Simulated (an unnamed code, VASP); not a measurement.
# One calculation of TiC, two programs

```xyz
2
Lattice="0.0000 2.1304 2.1304 2.1304 0.0000 2.1304 2.1304 2.1304 0.0000" Properties=species:S:1:pos:R:3 pbc="T T T"
Ti    0.0000    0.0000    0.0000
C     2.1304    2.1304    2.1304
```

Alike in both runs: functional LDA; k mesh 8 × 8 × 8; occupations gaussian, width 0.1 eV; no spin polarisation.

The unnamed code relaxed the structure, and its values are those at the end. VASP's run is a single point on that final structure, the one shown.

|  | VASP | unnamed code |
| --- | --- | --- |
| version | VASP 6.6.1 | unnamed code |
| potentials or method | VASP PAW LDA potentials, release 64 (Ti_sv, C), cutoff 520 eV | scalar-relativistic, plane waves, PAW |
| valence electrons in the cell | 16 | 16 |

VASP gave:

* gap on the k mesh at the Fermi level (eV): none
* pressure (GPa): 0.7

Question: Which values does the unnamed code return?

Answer: gap on the k mesh at the Fermi level (eV): none; pressure (GPa): 0.0.

LDA's correlation is that of Perdew and Zunger in VASP and of Perdew and Wang (1992) in the unnamed code. A gap of «none» marks a metal or a gap that the smearing closes.

Run times:

|  | unnamed code | VASP |
| --- | --- | --- |
| wall time | 0.93 s | not given |
| run on | 4 threads | 1 core |
| processor | Arm Neoverse V2 | Intel Xeon 6975P-C (Granite Rapids) |
| launch command | `dft run input.yaml --threads 4 --pin off --max-ram 10240MiB --backend cpu --events-out ev --progress --plain --runs-dir out` | `mpirun -np 1 vasp_std > vasp.out` |

Each run was timed once on a host shared with other jobs, which can slow it. The unnamed code's time covers its whole relaxation, of 4 steps. The unnamed code was a development build. These times show the scale of the cost.
